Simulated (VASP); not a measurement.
Wanted: the native input for a VASP 6.6.1 run.

- Task: single point
- Functional: PBEsol
- Potentials or basis: VASP PAW PBE potentials, release 64 (Cs_sv)
- Cutoff: 500 eV
- k mesh: 12 × 12 × 12
- Occupations: gaussian, width 0.05 eV
- Spin: no spin polarisation
- Dipole correction: no
- Further INCAR settings: ALGO = Normal; EDIFF = 1e-06; NBANDS = 10

The structure of Cs lies in POSCAR:

```
Cs
1.0
    0.0000000000      3.5340933758      3.5340933758
    3.5340933758      0.0000000000      3.5340933758
    3.5340933758      3.5340933758      0.0000000000
Cs
1
Direct
    0.0000000000      0.0000000000      0.0000000000
```

This isn't the form of Cs at room conditions, which is bcc.

The input as run:

INCAR

```
  PREC = Accurate
  ENCUT = 500
  EDIFF = 1E-6
  ISMEAR = 0
  SIGMA = 0.05
  LREAL = False
  LASPH = True
  NELM = 120
  ALGO = Normal
  ISIF = 2
  LWAVE = False
  LCHARG = False
  GGA = PS
  NBANDS = 10
  GGA_COMPAT = False
```

KPOINTS

```
Automatic mesh
0
Gamma
  12 12 12
```

Potentials or basis: VASP PAW PBE potentials, release 64 (Cs_sv).

Run with:

```sh
$ cat potpaw_PBE.64/Cs_sv/POTCAR > POTCAR
$ mpirun -np 1 vasp_std > vasp.out
```

It gave:

The pressure is 0.6 GPa and the band gap on the k mesh is zero (an odd number of electrons rules out a gap without spin polarisation).

Caveat: the PAW data sets were made with another functional, which shifts forces and pressure a little; spin-orbit coupling is left out, which moves the levels of the heavy elements.

It took 59 s on 1 thread of AMD EPYC 7R13, with other jobs on the host, peak memory 0.23 GiB.
